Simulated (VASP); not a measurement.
O2S: single point with PBE+D3(BJ)

O2S, in a box:

```
O S
1.0
     5.66533    0.00000    0.00000
     0.00000    5.80381    0.00000
     0.00000    0.00000   26.15266
O S
2 1
Direct
  0.74831 0.23198 0.58459
  0.24972 0.53917 0.64510
  0.24903 0.51634 0.58871
```

```yaml
Program: VASP 6.6.1
Task: single point
Functional: PBE
Dispersion: D3(BJ)
Potentials_or_basis: VASP PAW PBE potentials, release 64 (O, S)
Cutoff: 520 eV
k_mesh: 4 × 3 × 1
Occupations: gaussian, width 0.1 eV
Spin: no spin polarisation
```

```json
{
  "Largest force": "1.315 eV/Å",
  "Gap between the frontier levels": "0.03 eV (least direct gap 0.06 eV)",
  "Dispersion energy per atom": "-0.020 eV"
}
```

Forces on the atoms (eV/Å):
```
O   -0.009  0.743 -0.115
O   -0.007  0.067 -0.921
S    0.016 -0.810  1.036
```

Levels at points of the mesh, in eV from the valence-band top:
```
           k point  band 7  band 8  band 9  band 10  band 11  band 12
(0.00, 0.00, 0.00)   -0.57   -0.16   -0.02     0.08     0.43     4.61
(0.50, 0.00, 0.00)   -0.46   -0.36    0.00     0.25     0.31     4.76
```

It took 6.5 min on 1 thread of Intel(R) Xeon(R) Processor (Emerald Rapids) (shared host), peak memory 0.79 GiB.

Caveat: the smearing spreads over this small gap.
